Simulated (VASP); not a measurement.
# SnTeSe: single point with PBE

SnTeSe:

```
Sn Te Se
1.0
     4.75935    0.00000    0.00000
    -2.37967    4.12172    0.00000
     0.00000    0.00000    9.52571
Sn Te Se
2 2 2
Direct
  0.66667 0.33333 0.75000
  0.33333 0.66667 0.25000
  0.00000 0.00000 0.00000
  0.00000 0.00000 0.50000
  0.66667 0.33333 0.25000
  0.33333 0.66667 0.75000
```

The cell was generated, and may not be a known phase.

```json
{"Program": "VASP 6.6.1", "Task": "single point", "Functional": "PBE", "Potentials or basis": "VASP PAW PBE potentials, release 64 (Sn_d, Te, Se)", "Cutoff": "500 eV", "k mesh": "6 × 6 × 2", "Occupations": "gaussian, width 0.1 eV", "Spin": "no spin polarisation", "Dipole correction": "no", "Further INCAR settings": "ALGO = Normal; EDIFF = 1e-06; NBANDS = 35"}
```

- Pressure: -0.5 GPa
- Band gap on the k mesh: zero (bands 26 and 27 overlap by 0.62 eV)

Stress tensor (GPa, compression positive):
```
 0.92  0.00  0.00
 0.00  0.92  0.00
 0.00  0.00 -3.40
```

Levels at points of the mesh, in eV from the Fermi level:
```csv
k point,band 22,band 23,band 24,band 25,band 26,band 27,band 28,band 29,band 30,band 31
"(0.00, 0.00, 0.00)",-2.28,-1.11,-1.11,-0.47,-0.47,-0.45,0.53,1.58,1.58,2.72
"(0.50, 0.00, 0.00)",-1.46,-1.05,-0.95,-0.91,0.07,0.39,0.44,1.08,3.49,3.72
"(0.00, 0.00, 0.50)",-2.92,-0.87,-0.87,-0.87,-0.87,0.24,0.24,2.54,2.54,2.54
"(0.50, 0.00, 0.50)",-2.28,-0.78,-0.78,-0.44,-0.44,0.65,0.65,2.09,2.09,4.19
```

Run time: 88 s on 1 thread of Intel Xeon 8481C (shared host), peak memory 0.33 GiB.

Caveat: semilocal functionals underestimate gaps, and a narrow one can read as zero; spin-orbit coupling is left out, which moves the levels of the heavy elements.
